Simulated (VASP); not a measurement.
Set up this calculation in VASP 6.6.1, as the native input.

| Quantity | Value |
| --- | --- |
| Task | single point |
| Functional | PBE |
| Potentials or basis | VASP PAW PBE potentials, release 64 (Cd, Se) |
| Cutoff | 520 eV |
| k mesh | 6 × 6 × 4 |
| Occupations | gaussian, width 0.05 eV |
| Spin | no spin polarisation |
| Dipole correction | no |
| Further INCAR settings | ALGO = Normal; EDIFF = 1e-07; NBANDS = 26 |

The structure of CdSe lies in POSCAR:

```
CdSe
1.0
    4.2984999142      0.0000000000      0.0000000000
   -2.1492499571      3.7226101239      0.0000000000
    0.0000000000      0.0000000000      7.0152000000
Cd Se
2 2
Direct
    0.5619789828      0.3333333333      0.0320732125
    0.3333333333      0.6666666667      0.5000000000
    0.6666666667      0.3333333333      0.3750000000
    0.3333333333      0.6666666667      0.8750000000
```

This cell differs from its parent crystal: atom 1 (Cd) moved by (-0.450, +0.225) A along x and z.

One way to write it, as run:

INCAR

```
  PREC = Accurate
  ENCUT = 520
  EDIFF = 1E-7
  ISMEAR = 0
  SIGMA = 0.05
  LREAL = False
  LASPH = True
  NELM = 60
  ALGO = Normal
  ISIF = 2
  LWAVE = False
  LCHARG = True
  GGA = PE
  LELF = True
  LVHAR = True
  NBANDS = 26
```

KPOINTS

```
regular mesh
0
Gamma
  6 6 4
```

Potentials or basis: VASP PAW PBE potentials, release 64 (Cd, Se).

Launch:

```bash
$ cat potpaw_PBE.64/Cd/POTCAR potpaw_PBE.64/Se/POTCAR > POTCAR
$ mpirun -np 1 vasp_std > vasp.out
```

It gave:

The pressure is 5.4 GPa, the largest force is 2.229 eV/Å and the band gap on the k mesh is 0.48 eV.

Caveat: the cell differs from its parent crystal (atom 1 (Cd) moved by (-0.450, +0.225) A along x and z); the cell stands under pressure; semilocal functionals underestimate gaps, and a narrow one can read as zero; forces of over 1 eV/Å act on the atoms, so gaps and moduli don't describe the material at rest.

Run time: 2.2 min on 1 thread of Intel(R) Xeon(R) Platinum 8488C (Sapphire Rapids), with other jobs on the host, peak memory 0.35 GiB.
